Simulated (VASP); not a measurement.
# Y (R-3m) in VASP: notebook, part 2 of 3

VASP 6.6.1. Earlier steps stand in the parts before.

### Step 3. Single point, r2SCAN

Contents of POSCAR:

```
Y
1.0
   -0.2623332972      2.3609996749      2.3609996749
    2.3609996749     -0.2623332972      2.3609996749
    2.3609996749      2.3609996749     -0.2623332972
Y
1
Direct
    0.0000000000      0.0000000000      0.0000000000
```

Contents of INCAR.step1:

```
SYSTEM = Y
  PREC = Accurate
  ENCUT = 520
  ISMEAR = 0
  SIGMA = 0.15
  LREAL = .FALSE.
  LASPH = .TRUE.
  NELM = 100
  NBANDS = 12
  GGA = PE
  ALGO = Normal
  EDIFF = 1E-4
  LWAVE = .TRUE.
  LCHARG = .FALSE.
```

Contents of INCAR.step2:

```
SYSTEM = Y
  PREC = Accurate
  ENCUT = 520
  EDIFF = 1E-7
  ISMEAR = 0
  SIGMA = 0.15
  LREAL = .FALSE.
  LASPH = .TRUE.
  NELM = 100
  ALGO = Normal
  ISIF = 2
  LWAVE = .FALSE.
  LCHARG = .FALSE.
  METAGGA = R2SCAN
  LMIXTAU = .TRUE.
  NBANDS = 12
  ISTART = 1
```

Contents of KPOINTS:

```
Automatic mesh
0
G
  18 18 18
  0 0 0
```

Potentials or basis: VASP PAW PBE potentials, release 64 (Y_sv).

Launch:

```sh
$ cat potpaw_PBE.64/Y_sv/POTCAR > POTCAR
$ cp INCAR.step1 INCAR
$ mpirun -np 1 vasp_std > vasp.out
$ cp INCAR.step2 INCAR
$ mpirun -np 1 vasp_std > vasp.out
```

Run time: 15 min. Hardware: 1 thread of Intel Xeon Platinum 8488C (Sapphire Rapids), shared host; peak memory 0.37 GiB.

The run converged. Its results:

| Item | Value |
| --- | --- |
| Free energy | -20.1053 eV |
| Pressure | 3.7 GPa |
| Band gap on the k mesh | zero (an odd number of electrons rules out a gap without spin polarisation) |

Stress tensor (GPa, compression positive):
```
3.67 3.09 3.09
3.09 3.67 3.09
3.09 3.09 3.67
```

Levels at points of the mesh, in eV from the Fermi level:
| k point | band 1 | band 2 | band 3 | band 4 | band 5 | band 6 | band 7 | band 8 | band 9 | band 10 |
| --- | --- | --- | --- | --- | --- | --- | --- | --- | --- | --- |
| (0.00, 0.00, 0.00) | -44.09 | -23.08 | -23.08 | -22.99 | -5.02 | 1.30 | 1.30 | 3.45 | 4.65 | 4.65 |
| (0.50, 0.00, 0.00) | -44.00 | -23.80 | -23.10 | -23.08 | -2.07 | 0.34 | 1.14 | 3.20 | 5.17 | 5.81 |
| (0.50, 0.50, 0.00) | -43.95 | -23.81 | -23.41 | -23.17 | -1.94 | -0.93 | 2.45 | 5.59 | 5.99 | 6.90 |
| (0.50, 0.50, 0.50) | -43.93 | -23.93 | -23.28 | -23.28 | -1.96 | 1.31 | 1.31 | 1.99 | 6.48 | 6.48 |

Caveat: the cell stands under pressure; the PAW data sets were made with another functional, which shifts forces and pressure a little.

### Step 4. Single point, r2SCAN

Contents of POSCAR:

```
Y
1.0
    0.3117966042      2.6502711360      2.6502711360
    2.6502711360      0.3117966042      2.6502711360
    2.6502711360      2.6502711360      0.3117966042
Y
1
Direct
    0.0000000000      0.0000000000      0.0000000000
```

Contents of INCAR.step1:

```
SYSTEM = Y
ALGO = Normal
EDIFF = 1E-4
ENCUT = 520
GGA = PE
ISMEAR = 0
LASPH = .True.
LCHARG = .False.
LREAL = .False.
LWAVE = .True.
NBANDS = 12
NELM = 100
PREC = Accurate
SIGMA = 0.15
```

Contents of INCAR.step2:

```
SYSTEM = Y
ALGO = Normal
EDIFF = 1E-7
ENCUT = 520
ISIF = 2
ISMEAR = 0
ISTART = 1
LASPH = .True.
LCHARG = .False.
LMIXTAU = .True.
LREAL = .False.
LWAVE = .False.
METAGGA = R2SCAN
NBANDS = 12
NELM = 100
PREC = Accurate
SIGMA = 0.15
```

Contents of KPOINTS:

```
k-points
0
Gamma
  18 18 18
  0 0 0
```

Potentials or basis: VASP PAW PBE potentials, release 64 (Y_sv).

Launch:

```sh
$ cat potpaw_PBE.64/Y_sv/POTCAR > POTCAR
$ cp INCAR.step1 INCAR
$ mpirun -np 1 vasp_std > vasp.out
$ cp INCAR.step2 INCAR
$ mpirun -np 1 vasp_std > vasp.out
```

OUTCAR:

```text
SYSTEM = Y
   EDIFF = 1E-7
   ENCUT = 520
   ISIF = 2
   ISMEAR = 0
   ISTART = 1
   LASPH = .True.
   LREAL = .False.
   METAGGA = R2SCAN
   NELM = 100
   PREC = Accurate

 ion  position               nearest neighbor table
   1  0.000  0.000  0.000-

  LATTYP: Found a trigonal (rhomboedric) cell.
 ALAT       =     3.7609960530
 COS(alpha) =     0.6134020618

  Lattice vectors:

 A1 = (   0.3117966042,   2.6502711360,   2.6502711360)
 A2 = (   2.6502711360,   0.3117966042,   2.6502711360)
 A3 = (   2.6502711360,   2.6502711360,   0.3117966042)

Analysis of symmetry for initial positions (statically):
=====================================================================
 Subroutine PRICEL returns:
 Original cell was already a primitive cell.

 Routine SETGRP: Setting up the symmetry group for a
 trigonal (rhombohedral) supercell.

 Subroutine GETGRP returns: Found 12 space group operations
 (whereof 12 operations were pure point group operations)
 out of a pool of 12 trial point group operations.

The static configuration has the point symmetry D_3d.

Analysis of symmetry for dynamics (positions and initial velocities):
=====================================================================
 Subroutine PRICEL returns:
 Original cell was already a primitive cell.

 Routine SETGRP: Setting up the symmetry group for a
 trigonal (rhombohedral) supercell.

 Subroutine GETGRP returns: Found 12 space group operations
 (whereof 12 operations were pure point group operations)
 out of a pool of 12 trial point group operations.

The dynamic configuration has the point symmetry D_3d.

 Subroutine INISYM returns: Found 12 space group operations
 (whereof 12 operations are pure point group operations),
 and found     1 'primitive' translations

----------------------------------------------------------------------------------------

                                     Primitive cell

  volume of cell :      30.6909
[... 113 lines left out ...]
   LHFCALC =     F    Hartree Fock is set to
   AEXX    =    0.0000 exact exchange contribution
   IVDW    =     0    specifies the selected vdW correction
   LEPSILON=     F    determine dielectric tensor
   LRPA    =     F    only Hartree local field effects (RPA)
 non-spin polarized calculation
 Gauss-broadening in eV      SIGMA  =   0.15
  energy-cutoff  :      520.00
  volume of cell :       30.69
 maximum number of plane-waves:       841
   NGX = 13   NGY = 13   NGZ = 13

 number of electron      11.0000000 magnetization

 Free energy of the ion-electron system (eV)
  ---------------------------------------------------
  ext. energy  EPLUGINS =         0.00000000
  ---------------------------------------------------
  free energy    TOTEN  =       -20.04944458 eV

  energy without entropy =      -20.03218248  energy(sigma->0) =      -20.04081353

 E-fermi :   3.3716     XC(G=0): -10.3530

 val. band max:        3.3699430400   @ k =  -0.2222   0.5000   0.0556
 cond. band min:       3.3782024663   @ k =  -0.2222   0.4444   0.0556
 fundamental gap:      0.0082594263
 Fermi energy:         3.3715720743

 k-point     1 :       0.0000    0.0000    0.0000
  band No.  band energies     occupation
      1     -40.6807      2.00000
      2     -19.7599      2.00000
      3     -19.5564      2.00000
      4     -19.5564      2.00000
      5      -1.6025      2.00000
      6       4.1385      0.00000
      7       5.8942      0.00000
      8       5.8942      0.00000
      9       8.2135      0.00000
     10       8.2135      0.00000
     11      12.4535      0.00000
     12      15.0328      0.00000
[... 331 lines left out ...]
 k-point    24 :      -0.2222    0.0556    0.0000
  band No.  band energies     occupation
      1     -40.6110      2.00000
      2     -20.0694      2.00000
      3     -19.7443      2.00000
      4     -19.6688      2.00000
      5       0.0413      2.00000
      6       4.3160      0.00000
      7       4.8907      0.00000
      8       6.6812      0.00000
      9       6.8667      0.00000
     10       8.0094      0.00000
     11      13.5390      0.00000
     12      16.6284      0.00000

 [... further k-points ...]

------------------------ aborting loop because EDIFF is reached ----------------------------------------

  FORCE on cell =-STRESS in cart. coord.  units (eV):
  Direction    XX          YY          ZZ          XY          YZ          ZX
  --------------------------------------------------------------------------------------
  -------------------------------------------------------------------------------------
  Total        0.7865150      0.7865150      0.7865150     -0.9009088     -0.9009088     -0.9009088
  in kB       41.0590068     41.0590068     41.0590068    -47.0307855    -47.0307855    -47.0307855
  external PRESSURE =      41.0590068 kB  Pullay stress =       0.0000000 kB

 VOLUME and BASIS-vectors are now :
 -----------------------------------------------------------------------------
  energy-cutoff  :      520.00
  volume of cell :       30.69
      direct lattice vectors                 reciprocal lattice vectors
     0.311796604  2.650271136  2.650271136    -0.225693190  0.201936012  0.201936012
     2.650271136  0.311796604  2.650271136     0.201936012 -0.225693190  0.201936012
     2.650271136  2.650271136  0.311796604     0.201936012  0.201936012 -0.225693190

 POSITION                                       TOTAL-FORCE (eV/Angst)
 -----------------------------------------------------------------------------------
      0.00000      0.00000      0.00000         0.000000      0.000000      0.000000
 -----------------------------------------------------------------------------------
    total drift:                                0.000000     -0.000000     -0.000000

  FREE ENERGIE OF THE ION-ELECTRON SYSTEM (eV)
  ---------------------------------------------------
  free  energy   TOTEN  =       -20.0494445802 eV

  energy  without entropy=      -20.0321824827  energy(sigma->0) =      -20.04081353
```

OUTCAR.step1:

```text
SYSTEM = Y
   EDIFF = 1E-4
   ENCUT = 520
   GGA = PE
   ISMEAR = 0
   LASPH = .True.
[... 577 lines left out ...]
 POSITION                                       TOTAL-FORCE (eV/Angst)
 -----------------------------------------------------------------------------------
      0.00000      0.00000      0.00000        -0.000000      0.000000      0.000000
 -----------------------------------------------------------------------------------
    total drift:                               -0.000000     -0.000000     -0.000000

  FREE ENERGIE OF THE ION-ELECTRON SYSTEM (eV)
  ---------------------------------------------------
  free  energy   TOTEN  =        -6.2508006933 eV

  energy  without entropy=       -6.2320767183  energy(sigma->0) =       -6.24143871
```

It took 9.9 min on 1 thread of Intel Xeon Platinum 8488C (Sapphire Rapids), shared host; peak memory 0.37 GiB.

Results:

```yaml
Free_energy: -20.0494 eV
Pressure: 4.1 GPa
Band_gap_on_the_k_mesh: zero (an odd number of electrons rules out a gap without spin polarisation)
```

Stress tensor (GPa, compression positive):
```
 4.11 -4.70 -4.70
-4.70  4.11 -4.70
-4.70 -4.70  4.11
```

Caveat: the cell stands under pressure; the PAW data sets were made with another functional, which shifts forces and pressure a little.

(Continued in part 3 of 3.)
